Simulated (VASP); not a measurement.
# Au (I4/mmm) in VASP: further runs

The runs below take Au through single point, relaxation of cell and atoms, with PBE.

All numbers are computed with VASP 6.6.1; they aren't measurements. Logs are shortened: lines on timing, memory, paths and dates and some standing lists are left out, and cuts for length are marked.

### 1 The cell of the first run

It takes space group I4/mmm (No. 139, tetragonal). Conventional cell: a = 3.493 Å, b = 3.493 Å, c = 2.965 Å, α = 90.00°, β = 90.00°, γ = 90.00°. Within 3.8 Å of Au (site symmetry 4/mmm) lie 14 Au at 2.88 to 3.49 Å.

### 2 Single point, PBE

INCAR reads:

```
PREC     = Accurate       # precision mode
ENCUT    = 520            # plane-wave cutoff, eV
EDIFF    = 1E-6           # SCF threshold, eV
ISMEAR   = 0              # smearing method
SIGMA    = 0.1            # smearing width, eV
LREAL    = F              # projectors in reciprocal space
LASPH    = T              # aspherical terms in the spheres
NELM     = 80             # most SCF steps
ALGO     = Fast           # electronic algorithm
ISIF     = 2              # what is computed and relaxed
LWAVE    = F              # write WAVECAR
LCHARG   = F              # write CHGCAR
GGA      = PE             # functional
NBANDS   = 12             # bands
```

KPOINTS reads:

```
regular mesh
0
Gamma
  18 18 18
```

POSCAR reads:

```
Au
1.0
   -1.7465270923      1.7465270923      1.4824154000
    1.7465270923     -1.7465270923      1.4824154000
    1.7465270923      1.7465270923     -1.4824154000
Au
1
Direct
    0.0000000000      0.0000000000      0.0000000000
```

Potentials or basis: VASP PAW PBE potentials, release 64 (Au).

On the command line:

```
cat potpaw_PBE.64/Au/POTCAR > POTCAR
mpirun -np 1 vasp_std > vasp.out
```

OUTCAR:

```text
PREC = Accurate
   ENCUT = 520
   EDIFF = 1E-6
   ISMEAR = 0
   LREAL = F
   LASPH = T
   NELM = 80
   ISIF = 2
   GGA = PE

 ion  position               nearest neighbor table
   1  0.000  0.000  0.000-

  LATTYP: Found a body centered tetragonal cell.
 ALAT       =     3.4930541846
 C/A-ratio  =     0.8487789319

  Lattice vectors:

 A1 = (  -1.7465270923,   1.7465270923,   1.4824154000)
 A2 = (   1.7465270923,  -1.7465270923,   1.4824154000)
 A3 = (   1.7465270923,   1.7465270923,  -1.4824154000)

Analysis of symmetry for initial positions (statically):
=====================================================================
 Subroutine PRICEL returns:
 Original cell was already a primitive cell.

 Routine SETGRP: Setting up the symmetry group for a
 body centered tetragonal supercell.

 Subroutine GETGRP returns: Found 16 space group operations
 (whereof 16 operations were pure point group operations)
 out of a pool of 16 trial point group operations.

The static configuration has the point symmetry D_4h.

Analysis of symmetry for dynamics (positions and initial velocities):
=====================================================================
 Subroutine PRICEL returns:
 Original cell was already a primitive cell.

 Routine SETGRP: Setting up the symmetry group for a
 body centered tetragonal supercell.

 Subroutine GETGRP returns: Found 16 space group operations
 (whereof 16 operations were pure point group operations)
 out of a pool of 16 trial point group operations.

The dynamic configuration has the point symmetry D_4h.

 Subroutine INISYM returns: Found 16 space group operations
 (whereof 16 operations are pure point group operations),
 and found     1 'primitive' translations

----------------------------------------------------------------------------------------

                                     Primitive cell

  volume of cell :      18.0876

  direct lattice vectors                    reciprocal lattice vectors
    -1.746527092  1.746527092  1.482415400     0.000000000  0.286282419  0.337287376
     1.746527092 -1.746527092  1.482415400     0.286282419  0.000000000  0.337287376
     1.746527092  1.746527092 -1.482415400     0.286282419  0.286282419  0.000000000

  length of vectors
     2.880671655  2.880671655  2.880671655     0.442402980  0.442402980  0.404864479

  position of ions in fractional coordinates (direct lattice)
     0.000000000  0.000000000  0.000000000

  ion indices of the primitive-cell ions
   primitive index   ion index
                 1           1

----------------------------------------------------------------------------------------

 KPOINTS: regular mesh

Automatic generation of k-mesh.
 Grid dimensions read from file:
 generate k-points for:   18   18   18

 Generating k-lattice:

  Cartesian coordinates                     Fractional coordinates (reciprocal lattice)
     0.000000000  0.015904579  0.018738188     0.055555556  0.000000000 -0.000000000
     0.015904579  0.000000000  0.018738188     0.000000000  0.055555556 -0.000000000
     0.015904579  0.015904579  0.000000000     0.000000000  0.000000000  0.055555556

  Length of vectors
     0.024577943  0.024577943  0.022492471

  Shift w.r.t. Gamma in fractional coordinates (k-lattice)
     0.000000000  0.000000000  0.000000000

 Subroutine IBZKPT returns following result:
 ===========================================

 Found    480 irreducible k-points:

 Following reciprocal coordinates:
            Coordinates               Weight
  0.000000  0.000000  0.000000      1.000000
  0.055556  0.000000  0.000000      8.000000
  0.111111  0.000000  0.000000      8.000000
  0.166667  0.000000 -0.000000      8.000000
  0.222222 -0.000000  0.000000      8.000000
  0.277778 -0.000000  0.000000      8.000000
[... 16 lines left out ...]
 -0.277778  0.055556 -0.000000     16.000000
 -0.222222  0.055556 -0.000000     16.000000
 [... further k-points ...]
   k-points           NKPTS =    480   k-points in BZ     NKDIM =    480   number of bands    NBANDS=     12
   number of dos      NEDOS =    301   number of ions     NIONS =      1
   total plane-waves  NPLWV =  13824
   dimension x,y,z NGX =    24 NGY =   24 NGZ =   24
   dimension x,y,z NGXF=    48 NGYF=   48 NGZF=   48
   ions per type =               1
   NGX,Y,Z   is equivalent  to a cutoff of  13.85, 13.85, 13.85 a.u.
   NGXF,Y,Z  is equivalent  to a cutoff of  27.70, 27.70, 27.70 a.u.
 SYSTEM =  unknown system
   PREC   = accura    normal or accurate (medium, high low for compatibility)
   ISTART =      0    job   : 0-new  1-cont  2-samecut
   ICHARG =      2    charge: 1-file 2-atom 10-const
   ISPIN  =      1    spin polarized calculation?
   LNONCOLLINEAR =      F non collinear calculations
   LSORBIT =      F    spin-orbit coupling
   LASPH  =      T    aspherical Exc in radial PAW
   ENCUT  =  520.0 eV  38.22 Ry    6.18 a.u.   5.36  5.36  5.36*2*pi/ulx,y,z
   NELM   =     80;   NELMIN=  2; NELMDL= -5     # of ELM steps
   EDIFF  = 0.1E-05   stopping-criterion for ELM
   LREAL  =      F    real-space projection
   EDIFFG = 0.1E-04   stopping-criterion for IOM
   NSW    =      0    number of steps for IOM
   IBRION =     -1    ionic relax: 0-MD 1-quasi-New 2-CG
   NFREE  =      0    steps in history (QN), initial steepest desc. (CG)
   ISIF   =      2    stress and relaxation
   ISYM   =      2    0-nonsym 1-usesym 2-fastsym
   POTIM  = 0.5000    time-step for ionic-motion
   TEBEG  =    0.0;   TEEND  =   0.0 temperature during run
   PSTRESS=    0.0 pullay stress
   NELECT =      11.0000    total number of electrons
   NUPDOWN=      -1.0000    fix difference up-down
   EMIN   =  10.00;   EMAX   =-10.00  energy-range for DOS
   EFERMI =   0.00;   METHOD = LEGACY
   ISMEAR =     0;   SIGMA  =   0.10  broadening in eV -4-tet -1-fermi 0-gaus
   EFERMI_NEDOS =   21; number of points for ismear=-14 and -15
   IALGO  =     68    algorithm
   IMIX   =      4    mixing-type and parameters
     AMIX     =   0.40;   BMIX     =  1.00
     AMIX_MAG =   1.60;   BMIX_MAG =  1.00
  volume/ion in A,a.u.               =      18.09       122.06
  Fermi-wavevector in a.u.,A,eV,Ry     =   1.387008  2.621064 26.174757  1.923790
  Thomas-Fermi vector in A             =   2.511270
   LORBIT       =      0    0 simple, 1 ext, 2 COOP (PROOUT), +10 PAW based schemes
   GGA     = PE    functional components
   LHFCALC =     F    Hartree Fock is set to
   AEXX    =    0.0000 exact exchange contribution
   IVDW    =     0    specifies the selected vdW correction
   LEPSILON=     F    determine dielectric tensor
   LRPA    =     F    only Hartree local field effects (RPA)
 non-spin polarized calculation
 RMM-DIIS sequential band-by-band and
 Gauss-broadening in eV      SIGMA  =   0.10
  energy-cutoff  :      520.00
  volume of cell :       18.09
 maximum number of plane-waves:       508
 NGX is ok and might be reduce to    24
   NGX = 11   NGY = 11   NGZ = 11

 number of electron      10.9999999 magnetization

 Free energy of the ion-electron system (eV)
  ---------------------------------------------------
  ext. energy  EPLUGINS =         0.00000000
  ---------------------------------------------------
  free energy    TOTEN  =        -3.20588944 eV

  energy without entropy =       -3.20359369  energy(sigma->0) =       -3.20474156

 E-fermi :   8.5930     XC(G=0): -12.3577

 val. band max:        8.5856382859   @ k =  -0.2222   0.4444   0.1667
 cond. band min:       8.6077266867   @ k =   0.5000   0.2778   0.0556
 fundamental gap:      0.0220884008
 Fermi energy:         8.5930303732

 k-point     1 :       0.0000    0.0000    0.0000
  band No.  band energies     occupation
      1      -0.7295      2.00000
      2       3.3800      2.00000
      3       4.4561      2.00000
      4       4.4561      2.00000
      5       4.8430      2.00000
      6       6.1473      2.00000
      7      23.8941      0.00000
      8      23.8941      0.00000
      9      27.3812      0.00000
     10      30.6809      0.00000
     11      30.6809      0.00000
     12      32.0151      0.00000

 k-point     2 :       0.0556    0.0000    0.0000
  band No.  band energies     occupation
      1      -0.6124      2.00000
      2       3.4108      2.00000
      3       4.4384      2.00000
      4       4.4533      2.00000
      5       4.8722      2.00000
      6       6.1088      2.00000
      7      23.9584      0.00000
      8      24.0290      0.00000
      9      27.1193      0.00000
     10      29.8035      0.00000
     11      30.3537      0.00000
     12      32.1925      0.00000

 k-point     3 :       0.1111    0.0000    0.0000
  band No.  band energies     occupation
      1      -0.2689      2.00000
      2       3.4655      2.00000
      3       4.3694      2.00000
      4       4.4872      2.00000
      5       4.9800      2.00000
      6       6.0089      2.00000
      7      24.0768      0.00000
      8      24.4066      0.00000
      9      26.1500      0.00000
     10      28.9768      0.00000
     11      29.4588      0.00000
     12      31.1330      0.00000

 k-point     4 :       0.1667    0.0000   -0.0000
  band No.  band energies     occupation
      1       0.2712      2.00000
      2       3.4503      2.00000
      3       4.2610      2.00000
      4       4.6608      2.00000
      5       5.1780      2.00000
      6       5.8826      2.00000
      7      23.9425      0.00000
      8      24.6019      0.00000
      9      24.9162      0.00000
     10      28.2543      0.00000
     11      28.3768      0.00000
     12      29.9620      0.00000

 k-point     5 :       0.2222   -0.0000    0.0000
  band No.  band energies     occupation
      1       0.9308      2.00000
      2       3.3288      2.00000
      3       4.2072      2.00000
      4       5.0173      2.00000
      5       5.4469      2.00000
      6       5.7631      2.00000
      7      22.3661      0.00000
      8      23.5940      0.00000
      9      25.1266      0.00000
     10      27.3215      0.00000
     11      27.6037      0.00000
     12      30.1693      0.00000
[... 228 lines left out ...]
      1       1.9547      2.00000
      2       2.9305      2.00000
      3       5.2640      2.00000
      4       5.6018      2.00000
      5       6.0502      2.00000
      6       6.6854      2.00000
      7      16.6791      0.00000
      8      20.9762      0.00000
      9      22.1779      0.00000
     10      27.9635      0.00000
     11      28.7676      0.00000
     12      32.3337      0.00000

 k-point    22 :      -0.3333    0.0556    0.0000
  band No.  band energies     occupation
      1       1.7721      2.00000
      2       3.0930      2.00000
      3       4.4861      2.00000
      4       5.6614      2.00000
      5       5.6766      2.00000
      6       6.0784      2.00000
      7      18.9906      0.00000
      8      21.7792      0.00000
      9      23.2843      0.00000
     10      27.4740      0.00000
     11      28.5913      0.00000
     12      32.1358      0.00000

 k-point    23 :      -0.2778    0.0556   -0.0000
  band No.  band energies     occupation
      1       1.2674      2.00000
      2       3.2638      2.00000
      3       4.1642      2.00000
      4       5.2568      2.00000
      5       5.5900      2.00000
      6       5.7686      2.00000
      7      21.2007      0.00000
      8      22.7020      0.00000
      9      24.4283      0.00000
     10      26.9483      0.00000
     11      28.8225      0.00000
     12      31.0460      0.00000

 k-point    24 :      -0.2222    0.0556   -0.0000
  band No.  band energies     occupation
      1       0.6018      2.00000
      2       3.4034      2.00000
      3       4.1888      2.00000
      4       4.8887      2.00000
      5       5.2275      2.00000
      6       5.8690      2.00000
      7      22.7394      0.00000
      8      23.9428      0.00000
      9      24.9407      0.00000
     10      27.2208      0.00000
     11      29.3079      0.00000
     12      30.4210      0.00000

 [... further k-points ...]

------------------------ aborting loop because EDIFF is reached ----------------------------------------

  FORCE on cell =-STRESS in cart. coord.  units (eV):
  Direction    XX          YY          ZZ          XY          YZ          ZX
  --------------------------------------------------------------------------------------
  -------------------------------------------------------------------------------------
  Total       -0.0133813     -0.0133813     -0.0169709      0.0000000      0.0000000      0.0000000
  in kB       -1.1852960     -1.1852960     -1.5032586      0.0000000      0.0000000      0.0000000
  external PRESSURE =      -1.2912835 kB  Pullay stress =       0.0000000 kB

 VOLUME and BASIS-vectors are now :
 -----------------------------------------------------------------------------
  energy-cutoff  :      520.00
  volume of cell :       18.09
      direct lattice vectors                 reciprocal lattice vectors
    -1.746527092  1.746527092  1.482415400     0.000000000  0.286282419  0.337287376
     1.746527092 -1.746527092  1.482415400     0.286282419  0.000000000  0.337287376
     1.746527092  1.746527092 -1.482415400     0.286282419  0.286282419  0.000000000

 POSITION                                       TOTAL-FORCE (eV/Angst)
 -----------------------------------------------------------------------------------
      0.00000      0.00000      0.00000         0.000000     -0.000000     -0.000000
 -----------------------------------------------------------------------------------
    total drift:                               -0.000000      0.000000     -0.000000

  FREE ENERGIE OF THE ION-ELECTRON SYSTEM (eV)
  ---------------------------------------------------
  free  energy   TOTEN  =        -3.2058894414 eV

  energy  without entropy=       -3.2035936851  energy(sigma->0) =       -3.20474156
```

Wall time 64 s (1 thread of Intel Xeon Platinum 8259CL at 2.50GHz (Skylake/Cascade Lake), shared host); peak memory 0.22 GiB.

What came out:

- Free energy: -3.2059 eV
- Pressure: -0.1 GPa
- Band gap on the k mesh: zero (an odd number of electrons rules out a gap without spin polarisation)

Levels at points of the mesh, in eV from the Fermi level:
```csv
k point,band 3,band 4,band 5,band 6,band 7,band 8,band 9,band 10
"(0.00, 0.00, 0.00)",-4.14,-4.14,-3.75,-2.45,15.30,15.30,18.79,22.09
"(0.50, 0.00, 0.00)",-3.10,-2.01,-1.58,-0.05,3.76,11.62,12.37,19.50
"(0.50, 0.50, 0.00)",-3.92,-3.03,-1.63,-1.01,2.33,13.99,16.17,20.06
"(0.50, 0.50, 0.50)",-1.91,-1.91,-1.63,4.72,4.72,8.16,9.58,13.75
```

Caveat: spin-orbit coupling is left out, which moves the levels of the heavy elements.

### 3 Relaxation of cell and atoms, PBE

INCAR reads:

```
PREC = Accurate ; ENCUT = 600
EDIFF = 1E-7 ; ISMEAR = 0
SIGMA = 0.1 ; LREAL = F
LASPH = T ; NELM = 60
ALGO = Normal ; ISIF = 3
LWAVE = F ; LCHARG = F
GGA = PE ; IBRION = 2
NSW = 80 ; EDIFFG = -0.01
```

KPOINTS is that of step 2.

POSCAR reads:

```
Au
1.0
   -1.7247740490      1.7247740490      1.5176061612
    1.7247740490     -1.7247740490      1.5176061612
    1.7247740490      1.7247740490     -1.5176061612
Au
1
Direct
    0.0000000000      0.0000000000      0.0000000000
```

Potentials or basis: VASP PAW PBE potentials, release 64 (Au).

On the command line:

```
cat potpaw_PBE.64/Au/POTCAR > POTCAR
mpirun -np 1 vasp_std > vasp.out
```

Run time: 3.6 min. Hardware: 1 thread of Intel Xeon Platinum 8259CL at 2.50GHz (Skylake/Cascade Lake), shared host; peak memory 0.24 GiB.

It converged, with:

```
Free energy                           : -3.2058 eV
Relaxed volume                        : 18.07 Å³/atom
Relaxed cell                          : a = 2.880 Å, b = 2.880 Å, c = 2.880 Å, α = 105.33°, β = 105.33°, γ = 118.12°
Space group after relaxing (to 0.1 Å) : I4/mmm (No. 139)
Energy gained by relaxing             : 1.3 meV/atom
Ionic steps                           : 8
Pressure after relaxing               : 0.0 GPa
Band gap on the k mesh                : zero (an odd number of electrons rules out a gap without spin polarisation)
```

Step by step:
```csv
step,energy change (eV),largest force (eV/Å),pressure (GPa),volume (Å³)
1,0.0000,0.0000,-0.28,18.06
2,-0.0002,0.0000,0.37,17.98
3,-0.0002,0.0000,0.34,17.98
4,-0.0003,0.0000,0.32,17.99
5,-0.0008,0.0000,0.29,18.00
6,-0.0013,0.0000,0.34,18.03
7,-0.0011,0.0000,-0.62,18.16
8,-0.0013,0.0000,0.00,18.07
```

Final structure:
```yaml
crystal:
  lattice:
    - [-1.74676, 1.74676, 1.48065]
    - [1.74676, -1.74676, 1.48065]
    - [1.74676, 1.74676, -1.48065]
  atoms:
    - { symbol: Au, position: [0.00000, 0.00000, 0.00000] }
```

Levels at points of the mesh, in eV from the Fermi level:
```tsv
k point	band 4	band 5	band 6	band 7	band 8	band 9
(0.00, 0.00, 0.00)	-4.14	-3.76	-2.44	15.29	15.29	18.81
(0.50, 0.00, 0.00)	-2.00	-1.59	-0.05	3.77	11.62	12.36
(0.50, 0.50, 0.00)	-3.04	-1.64	-1.02	2.32	14.01	16.20
(0.50, 0.50, 0.50)	-1.91	-1.63	4.71	4.71	8.16	9.61
```

Caveat: spin-orbit coupling is left out, which moves the levels of the heavy elements.
